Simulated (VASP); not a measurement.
# TaTe2WSe2 (an interface model) in VASP: single point with PBEsol+D4

Aim: the single point of TaTe2WSe2 (an interface model) with PBEsol+D4.

All numbers are computed with VASP 6.6.1; they aren't measurements. Logs are shortened: lines on timing, memory, paths and dates and some standing lists are left out, and cuts for length are marked.

## 1. The cell of the first run

The cell holds layers of an interface, 6 atoms: a = 3.436 Å, b = 3.436 Å, c = 25.180 Å, α = 90.00°, β = 90.00°, γ = 120.00°.

## 2. Single point, PBEsol+D4

INCAR reads:

```
ALGO = Normal ; DIPOL = 0.5 0.5 0.503
EDIFF = 1E-6 ; ENCUT = 400
GGA = PS ; GGA_COMPAT = F
IDIPOL = 3 ; ISIF = 2
ISMEAR = 0 ; IVDW = 13
LASPH = T ; LCHARG = T
LDIPOL = T ; LELF = T
LREAL = F ; LVACPOTAV = T
LVHAR = T ; LWAVE = F
NBANDS = 34 ; NELM = 120
NELMDL = -8 ; PREC = Accurate
SIGMA = 0.04
```

KPOINTS reads:

```
k-points
0
Gamma
  12 12 1
```

POSCAR reads:

```
TaTe2WSe2
1.0
    3.4362587075      0.0000000000      0.0000000000
   -1.7181293537      2.9758873346      0.0000000000
    0.0000000000      0.0000000000     25.1800000000
Te W Se Ta
2 1 2 1
Direct
    0.6666666667      0.3333333333      0.2873868543
    0.6666666667      0.3333333333      0.4329421065
    0.3333333333      0.6666666667      0.3601451570
    0.6666666667      0.3333333333      0.5799627403
    0.6666666667      0.3333333333      0.7117615110
    0.3333333333      0.6666666667      0.6456729575
```

Potentials or basis: VASP PAW PBE potentials, release 64 (Te, W_sv, Se, Ta_pv).

On the command line:

```sh
> cat potpaw_PBE.64/Te/POTCAR potpaw_PBE.64/W_sv/POTCAR potpaw_PBE.64/Se/POTCAR potpaw_PBE.64/Ta_pv/POTCAR > POTCAR
> mpirun -np 1 vasp_std > vasp.out
```

OUTCAR:

```text
EDIFF = 1E-6
   ENCUT = 400
   GGA = PS
   ISIF = 2
   ISMEAR = 0
   IVDW = 13
   LASPH = T
   LREAL = F
   NELM = 120
   NELMDL = -8
   PREC = Accurate

 ion  position               nearest neighbor table
   1  0.667  0.333  0.287-   3 2.70   3 2.70   3 2.70   2 3.67
   2  0.667  0.333  0.433-   3 2.70   3 2.70   3 2.70   1 3.67
   3  0.333  0.667  0.360-   1 2.70   1 2.70   1 2.70   2 2.70   2 2.70   2 2.70
   4  0.667  0.333  0.580-   6 2.58   6 2.58   6 2.58
   5  0.667  0.333  0.712-   6 2.59   6 2.59   6 2.59
   6  0.333  0.667  0.646-   4 2.58   4 2.58   4 2.58   5 2.59   5 2.59   5 2.59

  LATTYP: Found a hexagonal cell.
 ALAT       =     3.4362587075
 C/A-ratio  =     7.3277369789

  Lattice vectors:

 A1 = (   3.4362587075,   0.0000000000,   0.0000000000)
 A2 = (  -1.7181293537,   2.9758873346,   0.0000000000)
 A3 = (   0.0000000000,   0.0000000000,  25.1800000000)

Analysis of symmetry for initial positions (statically):
=====================================================================
 Subroutine PRICEL returns:
 Original cell was already a primitive cell.

 Routine SETGRP: Setting up the symmetry group for a
 hexagonal supercell.

 Subroutine GETGRP returns: Found  6 space group operations
 (whereof  6 operations were pure point group operations)
 out of a pool of 24 trial point group operations.

The static configuration has the point symmetry C_3v.

Analysis of symmetry for dynamics (positions and initial velocities):
=====================================================================
 Subroutine PRICEL returns:
 Original cell was already a primitive cell.

 Routine SETGRP: Setting up the symmetry group for a
 hexagonal supercell.

 Subroutine GETGRP returns: Found  6 space group operations
 (whereof  6 operations were pure point group operations)
 out of a pool of 24 trial point group operations.

The dynamic configuration has the point symmetry C_3v.

 Subroutine INISYM returns: Found  6 space group operations
 (whereof  6 operations are pure point group operations),
 and found     1 'primitive' translations

----------------------------------------------------------------------------------------

                                     Primitive cell

  volume of cell :     257.4886

  direct lattice vectors                    reciprocal lattice vectors
     3.436258707  0.000000000  0.000000000     0.291014177  0.168017113  0.000000000
[... 96 lines left out ...]
   POTIM  = 0.5000    time-step for ionic-motion
   TEBEG  =    0.0;   TEEND  =   0.0 temperature during run
   PSTRESS=    0.0 pullay stress
   NELECT =      49.0000    total number of electrons
   NUPDOWN=      -1.0000    fix difference up-down
   EMIN   =  10.00;   EMAX   =-10.00  energy-range for DOS
   EFERMI =   0.00;   METHOD = LEGACY
   ISMEAR =     0;   SIGMA  =   0.04  broadening in eV -4-tet -1-fermi 0-gaus
   EFERMI_NEDOS =   21; number of points for ismear=-14 and -15
   IALGO  =     38    algorithm
   IMIX   =      4    mixing-type and parameters
     AMIX     =   0.40;   BMIX     =  1.00
     AMIX_MAG =   1.60;   BMIX_MAG =  1.00
  volume/ion in A,a.u.               =      42.91       289.60
  Fermi-wavevector in a.u.,A,eV,Ry     =   0.941646  1.779452 12.064239  0.886697
  Thomas-Fermi vector in A             =   2.069177
   LORBIT       =      0    0 simple, 1 ext, 2 COOP (PROOUT), +10 PAW based schemes
   GGA     = PS    functional components
   LHFCALC =     F    Hartree Fock is set to
   AEXX    =    0.0000 exact exchange contribution
   IVDW    =    13    specifies the selected vdW correction
   LEPSILON=     F    determine dielectric tensor
   LRPA    =     F    only Hartree local field effects (RPA)
 non-spin polarized calculation
 Gauss-broadening in eV      SIGMA  =   0.04
  energy-cutoff  :      400.00
  volume of cell :      257.49
 maximum number of plane-waves:      4751
 NGX is ok and might be reduce to    24
   NGX = 11   NGY = 11   NGZ = 83

 dipolmoment           0.000000      0.000000     -0.004748 electrons x Angstroem

 number of electron      48.9999986 magnetization

 dipolmoment           0.000000      0.000000      0.046635 electrons x Angstroem

 Free energy of the ion-electron system (eV)
  ---------------------------------------------------
  ext. energy  EPLUGINS =         0.00000000
  ---------------------------------------------------
  free energy    TOTEN  =       -43.70415416 eV

  energy without entropy =      -43.70245364  energy(sigma->0) =      -43.70330390

 E-fermi :   0.9236     XC(G=0):  -6.2368

 val. band max:        0.8932197890   @ k =   0.1667   0.1667   0.0000
 cond. band min:       0.9278272925   @ k =   0.3333   0.3333   0.0000
 fundamental gap:      0.0346075035
 Fermi energy:         0.9236149538

 k-point     1 :       0.0000    0.0000    0.0000
  band No.  band energies     occupation
      1     -72.8357      2.00000
      2     -37.1187      2.00000
      3     -36.9900      2.00000
      4     -36.9900      2.00000
      5     -33.5516      2.00000
      6     -33.4765      2.00000
[... 692 lines left out ...]
     33       5.8803      0.00000
     34       6.1427      0.00000

------------------------ aborting loop because EDIFF is reached ----------------------------------------

  DFT-D4 for vdW energy calculation

  Edisp (eV):   -1.32927

  FORCE on cell =-STRESS in cart. coord.  units (eV):
  Direction    XX          YY          ZZ          XY          YZ          ZX
  --------------------------------------------------------------------------------------
  -------------------------------------------------------------------------------------
  Total      -0.12102    -0.12102     0.26623    -0.00000    -0.00000     0.00000
  in kB      -0.75304    -0.75304     1.65655    -0.00000    -0.00000     0.00000
  external pressure =        0.05 kB  Pullay stress =        0.00 kB

 VOLUME and BASIS-vectors are now :
 -----------------------------------------------------------------------------
  energy-cutoff  :      400.00
  volume of cell :      257.49
      direct lattice vectors                 reciprocal lattice vectors
     3.436258707  0.000000000  0.000000000     0.291014177  0.168017113  0.000000000
    -1.718129354  2.975887335  0.000000000     0.000000000  0.336034227  0.000000000
     0.000000000  0.000000000 25.180000000     0.000000000  0.000000000  0.039714059

 POSITION                                       TOTAL-FORCE (eV/Angst)
 -----------------------------------------------------------------------------------
      1.71813      0.99196      7.23640        -0.000000      0.000000     -0.036176
      1.71813      0.99196     10.90148        -0.000000      0.000000      0.034487
     -0.00000      1.98392      9.06846        -0.000000      0.000000     -0.002400
      1.71813      0.99196     14.60346        -0.000000      0.000000     -0.043668
      1.71813      0.99196     17.92215         0.000000     -0.000000      0.048326
     -0.00000      1.98392     16.25805         0.000000     -0.000000     -0.000570
 -----------------------------------------------------------------------------------
    total drift:                                0.000000     -0.000000     -0.002050

  FREE ENERGIE OF THE ION-ELECTRON SYSTEM (eV)
  ---------------------------------------------------
  free  energy   TOTEN  =       -45.0334199643 eV

  energy  without entropy=      -45.0317194413  energy(sigma->0) =      -45.03256970

 vacuum level on the upper side and lower side of the slab         6.462         5.633
```

stdout:

```text
POSCAR found type information on POSCAR TeW SeTa
 POSCAR found :  4 types and       6 ions
 scaLAPACK will be used
 -----------------------------------------------------------------------------
[... 23 lines left out ...]
|     Did not find any points to average over, which means that no vacuum     |
|     field-free region was found. Please increase the size of  your cell     |
|     in the dimension of the dipole correction to obtain accurate            |
|     workfunction values.                                                    |
|                                                                             |
 -----------------------------------------------------------------------------
```

Run time: 9.6 min. Hardware: 1 thread of Intel Xeon 8481C, shared host; peak memory 0.37 GiB.

Results:

```yaml
Free_energy: -45.0334 eV
Largest_force: 0.048 eV/Å
Band_gap_on_the_k_mesh: zero (an odd number of electrons rules out a gap without spin polarisation)
Dispersion_energy_per_atom: -0.222 eV
```

Forces in eV/Å, atoms in the order of the input:
```
Te   0.000  0.000 -0.036
Te   0.000  0.000  0.034
W    0.000  0.000 -0.002
Se   0.000  0.000 -0.044
Se   0.000  0.000  0.048
Ta   0.000  0.000 -0.001
```

Caveat: the PAW data sets were made with another functional, which shifts forces and pressure a little; spin-orbit coupling is left out, which moves the levels of the heavy elements; an odd number of electrons without spin polarisation forces a metal; a magnetic or distorted state may lie lower.

The gap in the log of VASP goes by the Fermi energy; the results here count the filled bands.